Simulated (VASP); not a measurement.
Here is a VASP 6.6.1 calculation.

INCAR

```
SYSTEM = Y2Be2Pb
ALGO = Fast ; EDIFF = 1E-6
ENCUT = 520 ; GGA = PE
ISIF = 2 ; ISMEAR = 0
LASPH = .True. ; LCHARG = .True.
LELF = .True. ; LREAL = .False.
LVHAR = .True. ; LWAVE = .False.
NBANDS = 28 ; NELM = 80
PREC = Accurate ; SIGMA = 0.1
```

Contents of KPOINTS:

```
k-points
0
Gamma
  8 8 10
  0 0 0
```

The input POSCAR:

```
Y2Be2Pb
1.0
    5.3499449965      0.0000000000      0.0000000000
    0.0000000000      5.3499449965      0.0000000000
    0.0000000000      0.0000000000      3.9759620866
Y Be Pb
2 2 1
Direct
    0.0000000000      0.5000000000      0.5000000000
    0.5000000000      0.0000000000      0.5000000000
    0.5000000000      0.5000000000      0.2526453006
    0.5000000000      0.5000000000      0.7473546994
    0.0000000000      0.0000000000      0.0000000000
```

Potentials or basis: VASP PAW PBE potentials, release 64 (Y_sv, Be, Pb_d).

Run with:

```bash
$ cat potpaw_PBE.64/Y_sv/POTCAR potpaw_PBE.64/Be/POTCAR potpaw_PBE.64/Pb_d/POTCAR > POTCAR
$ mpirun -np 1 vasp_std > vasp.out
```

(1) What does it give for the band gap on the k mesh?

(2) What does it give for the largest force?

(3) What does it give for the pressure?

Results:

(1) zero (bands 20 and 21 overlap by 1.96 eV).

(2) 0.007 eV/Å.

(3) 0.0 GPa.

Caveat: spin-orbit coupling is left out, which moves the levels of the heavy elements.

Cost: the PBE single point behind this (5 atoms in its input) took 15 min on one MPI rank of Intel Xeon Platinum 8259CL (Skylake/Cascade Lake). The host was shared, so the time is rough.
